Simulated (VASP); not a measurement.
# NbAs (I4_1md) in VASP: further runs

NbAs is run at these levels: LDA, PBEsol; tasks: single point.

Everything below comes from runs of VASP 6.6.1. Logs are shortened: lines on timing, memory, paths and dates and some standing lists are left out, and cuts for length are marked.

## (1) The cell of the first run

The structure is tetragonal, space group I4_1md (No. 109). The conventional cell has a = 3.417 Å, b = 3.417 Å, c = 11.535 Å, α = 90.00°, β = 90.00°, γ = 90.00°. Nb (site symmetry 2mm) has 6 As at 2.59 Å and 8 Nb at 3.35 to 3.42 Å within 3.5 Å. Within 3.5 Å of As (site symmetry 2mm) lie 6 Nb at 2.59 Å and 8 As at 3.35 to 3.42 Å.

## (2) Single point, LDA

Contents of INCAR:

```
ALGO = Normal ; EDIFF = 1E-7
ENCUT = 520 ; GGA = CA
ISIF = 2 ; ISMEAR = -1
LASPH = T ; LCHARG = F
LREAL = F ; LWAVE = F
NBANDS = 26 ; NELM = 80
PREC = Accurate ; SIGMA = 0.02
```

Contents of KPOINTS:

```
k-points
0
Gamma
  10 10 10
```

Contents of POSCAR:

```
NbAs
1.0
   -1.7086392009      1.7086392009      5.7675313460
    1.7086392009     -1.7086392009      5.7675313460
    1.7086392009      1.7086392009     -5.7675313460
Nb As
2 2
Direct
   -0.0012217565     -0.0012217565      0.0000000000
    0.7487782435      0.2487782435      0.5000000000
    0.4172217565      0.4172217565      0.0000000000
    0.1672217565      0.6672217565      0.5000000000
```

Potentials or basis: VASP PAW LDA potentials, release 64 (Nb_sv, As).

On the command line:

```console
cat potpaw_LDA.64/Nb_sv/POTCAR potpaw_LDA.64/As/POTCAR > POTCAR
mpirun -np 1 vasp_std > vasp.out
```

OUTCAR:

```text
EDIFF = 1E-7
   ENCUT = 520
   GGA = CA
   ISIF = 2
   ISMEAR = -1
   LASPH = T
   LREAL = F
   NELM = 80
   PREC = Accurate

 ion  position               nearest neighbor table
   1  0.999  0.999  0.000-   4 2.59   4 2.59   3 2.59   3 2.59   3 2.59   3 2.59
   2  0.749  0.249  0.500-   3 2.59   3 2.59   4 2.59   4 2.59   4 2.59   4 2.59
   3  0.417  0.417  0.000-   2 2.59   2 2.59   1 2.59   1 2.59   1 2.59   1 2.59
   4  0.167  0.667  0.500-   1 2.59   1 2.59   2 2.59   2 2.59   2 2.59   2 2.59

  LATTYP: Found a body centered tetragonal cell.
 ALAT       =     3.4172784018
 C/A-ratio  =     3.3755115433

  Lattice vectors:

 A1 = (  -1.7086392009,   1.7086392009,   5.7675313460)
 A2 = (   1.7086392009,  -1.7086392009,   5.7675313460)
 A3 = (   1.7086392009,   1.7086392009,  -5.7675313460)

Analysis of symmetry for initial positions (statically):
=====================================================================
 Subroutine PRICEL returns:
 Original cell was already a primitive cell.

 Routine SETGRP: Setting up the symmetry group for a
 body centered tetragonal supercell.

 Subroutine GETGRP returns: Found  8 space group operations
 (whereof  4 operations were pure point group operations)
 out of a pool of 16 trial point group operations.

The static configuration has the point symmetry C_2v.
 The point group associated with its full space group is C_4v.

Analysis of symmetry for dynamics (positions and initial velocities):
=====================================================================
 Subroutine PRICEL returns:
 Original cell was already a primitive cell.

 Routine SETGRP: Setting up the symmetry group for a
 body centered tetragonal supercell.

 Subroutine GETGRP returns: Found  8 space group operations
 (whereof  4 operations were pure point group operations)
 out of a pool of 16 trial point group operations.

The dynamic configuration has the point symmetry C_2v.
 The point group associated with its full space group is C_4v.

 Subroutine INISYM returns: Found  8 space group operations
 (whereof  4 operations are pure point group operations),
 and found     1 'primitive' translations

----------------------------------------------------------------------------------------

                                     Primitive cell
[... 91 lines left out ...]
   LSORBIT =      F    spin-orbit coupling
   LASPH  =      T    aspherical Exc in radial PAW
   ENCUT  =  520.0 eV  38.22 Ry    6.18 a.u.  11.63 11.63 11.63*2*pi/ulx,y,z
   NELM   =     80;   NELMIN=  2; NELMDL= -5     # of ELM steps
   EDIFF  = 0.1E-06   stopping-criterion for ELM
   LREAL  =      F    real-space projection
   EDIFFG = 0.1E-05   stopping-criterion for IOM
   NSW    =      0    number of steps for IOM
   IBRION =     -1    ionic relax: 0-MD 1-quasi-New 2-CG
   NFREE  =      0    steps in history (QN), initial steepest desc. (CG)
   ISIF   =      2    stress and relaxation
   ISYM   =      2    0-nonsym 1-usesym 2-fastsym
   POTIM  = 0.5000    time-step for ionic-motion
   TEBEG  =    0.0;   TEEND  =   0.0 temperature during run
   PSTRESS=    0.0 pullay stress
   NELECT =      36.0000    total number of electrons
   NUPDOWN=      -1.0000    fix difference up-down
   EMIN   =  10.00;   EMAX   =-10.00  energy-range for DOS
   EFERMI =   0.00;   METHOD = LEGACY
   ISMEAR =    -1;   SIGMA  =   0.02  broadening in eV -4-tet -1-fermi 0-gaus
   EFERMI_NEDOS =   21; number of points for ismear=-14 and -15
   IALGO  =     38    algorithm
   IMIX   =      4    mixing-type and parameters
     AMIX     =   0.40;   BMIX     =  1.00
     AMIX_MAG =   1.60;   BMIX_MAG =  1.00
  volume/ion in A,a.u.               =      16.84       113.63
  Fermi-wavevector in a.u.,A,eV,Ry     =   1.328593  2.510678 24.016467  1.765161
  Thomas-Fermi vector in A             =   2.457819
   LORBIT       =      0    0 simple, 1 ext, 2 COOP (PROOUT), +10 PAW based schemes
   GGA     = CA    functional components
   LHFCALC =     F    Hartree Fock is set to
   AEXX    =    0.0000 exact exchange contribution
   IVDW    =     0    specifies the selected vdW correction
   LEPSILON=     F    determine dielectric tensor
   LRPA    =     F    only Hartree local field effects (RPA)
 non-spin polarized calculation
  energy-cutoff  :      520.00
  volume of cell :       67.35
 maximum number of plane-waves:      1833
   NGX = 23   NGY = 23   NGZ = 23

 number of electron      36.0000000 magnetization

 Free energy of the ion-electron system (eV)
  ---------------------------------------------------
  ext. energy  EPLUGINS =         0.00000000
  ---------------------------------------------------
  free energy    TOTEN  =       -36.37284894 eV

  energy without entropy =      -36.37166841  energy(sigma->0) =      -36.37225868

 E-fermi :   9.9851     XC(G=0): -12.1758

 val. band max:        9.9696904533   @ k =  -0.1000   0.4000   0.1000
 cond. band min:       9.9924617971   @ k =  -0.1000   0.4000   0.1000
 fundamental gap:      0.0227713438
 Fermi energy:         9.9851410234

 k-point     1 :       0.0000    0.0000    0.0000
  band No.  band energies     occupation
      1     -44.7450      2.00000
      2     -44.7102      2.00000
      3     -21.1700      2.00000
      4     -21.0350      2.00000
      5     -21.0350      2.00000
      6     -20.8705      2.00000
[... 685 lines left out ...]
     25      15.1052      0.00000
     26      15.4692      0.00000

 [... further k-points ...]

------------------------ aborting loop because EDIFF is reached ----------------------------------------

  FORCE on cell =-STRESS in cart. coord.  units (eV):
  Direction    XX          YY          ZZ          XY          YZ          ZX
  --------------------------------------------------------------------------------------
  -------------------------------------------------------------------------------------
  Total        0.1723444      0.1723444      0.1124206      0.0000000      0.0000000      0.0000000
  in kB        4.0997475      4.0997475      2.6742737      0.0000000      0.0000000      0.0000000
  external PRESSURE =       3.6245896 kB  Pullay stress =       0.0000000 kB

 VOLUME and BASIS-vectors are now :
 -----------------------------------------------------------------------------
  energy-cutoff  :      520.00
  volume of cell :       67.35
      direct lattice vectors                 reciprocal lattice vectors
    -1.708639201  1.708639201  5.767531346     0.000000000  0.292630533  0.086692203
     1.708639201 -1.708639201  5.767531346     0.292630533  0.000000000  0.086692203
     1.708639201  1.708639201 -5.767531346     0.292630533  0.292630533  0.000000000

 POSITION                                       TOTAL-FORCE (eV/Angst)
 -----------------------------------------------------------------------------------
      0.00000      0.00000     11.52097        -0.000000     -0.000000     -0.001852
     -0.00000      1.70864      2.86967         0.000000      0.000000     -0.001852
      0.00000      0.00000      4.81268         0.000000      0.000000      0.001852
      1.70864     -0.00000      1.92891        -0.000000     -0.000000      0.001852
 -----------------------------------------------------------------------------------
    total drift:                                0.000000      0.000000     -0.000286

  FREE ENERGIE OF THE ION-ELECTRON SYSTEM (eV)
  ---------------------------------------------------
  free  energy   TOTEN  =       -36.3728489418 eV

  energy  without entropy=      -36.3716684136  energy(sigma->0) =      -36.37225868
```

stdout:

```text
POSCAR found type information on POSCAR NbAs
 POSCAR found :  2 types and       4 ions
 scaLAPACK will be used
 LDA part: xc-table for (Slater(with rela. corr.)+CA(PZ))
 , standard interpolation
 POSCAR, INCAR and KPOINTS ok, starting setup
 FFT: planning ... GRIDC
 FFT: planning ... GRID_SOFT
 FFT: planning ... GRID
 WAVECAR not read
 entering main loop
```

Run time: 7.8 min. Hardware: 1 thread of Intel Xeon Platinum 8375C at 2.90GHz (Ice Lake), shared host; peak memory 0.36 GiB.

What came out:

* Free energy: -36.3728 eV
* Pressure: 0.4 GPa
* Band gap on the k mesh: zero (bands 18 and 19 overlap by 0.02 eV)

## (3) Single point, PBEsol

This run uses another cell than the first one, of 17.15 Å³/atom.

Contents of INCAR:

```
  PREC = Accurate
  ENCUT = 520
  EDIFF = 1E-6
  ISMEAR = -1
  SIGMA = 0.02
  LREAL = False
  LASPH = True
  NELM = 100
  ALGO = Normal
  ISIF = 2
  LWAVE = False
  LCHARG = True
  GGA = PS
  LELF = True
  LVHAR = True
  NBANDS = 26
```

Contents of KPOINTS:

```
Automatic mesh
0
Gamma
  10 10 10
```

Contents of POSCAR:

```
NbAs
1.0
   -1.7194793281      1.7194793281      5.7992531534
    1.7194793281     -1.7194793281      5.7992531534
    1.7194793281      1.7194793281     -5.7992531534
Nb As
2 2
Direct
   -0.0012335159     -0.0012335159      0.0000000000
    0.7487664841      0.2487664841      0.5000000000
    0.4172335159      0.4172335159      0.0000000000
    0.1672335159      0.6672335159      0.5000000000
```

Potentials or basis: VASP PAW PBE potentials, release 64 (Nb_sv, As).

On the command line:

```console
cat potpaw_PBE.64/Nb_sv/POTCAR potpaw_PBE.64/As/POTCAR > POTCAR
mpirun -np 1 vasp_std > vasp.out
```

Wall time 7.5 min (1 thread of Intel Xeon Platinum 8375C at 2.90GHz (Ice Lake), shared host); peak memory 0.42 GiB.

Results (log left out):

| Property | Result |
| --- | --- |
| Free energy | -35.1183 eV |
| Pressure | 0.2 GPa |
| Band gap on the k mesh | zero (bands 18 and 19 overlap by 0.01 eV) |

Stress tensor (GPa, compression positive):
```
0.19 0.00 0.00
0.00 0.19 0.00
0.00 0.00 0.09
```

Levels at points of the mesh, in eV from the Fermi level:
| k point | band 15 | band 16 | band 17 | band 18 | band 19 | band 20 | band 21 | band 22 |
| --- | --- | --- | --- | --- | --- | --- | --- | --- |
| (0.00, 0.00, 0.00) | -2.11 | -1.72 | -1.39 | -1.39 | 0.70 | 1.29 | 2.51 | 3.04 |
| (0.50, 0.00, 0.00) | -2.29 | -1.81 | -1.42 | -0.05 | 0.05 | 1.22 | 2.17 | 2.34 |
| (0.50, 0.50, 0.00) | -2.81 | -2.81 | -0.62 | -0.62 | 2.47 | 2.47 | 2.74 | 2.74 |
| (0.50, 0.50, 0.50) | -2.58 | -2.58 | -0.52 | -0.52 | 0.98 | 0.98 | 2.00 | 2.00 |

Caveat: the PAW data sets were made with another functional, which shifts forces and pressure a little.

The gap in the log of VASP goes by the Fermi energy; the results here count the filled bands.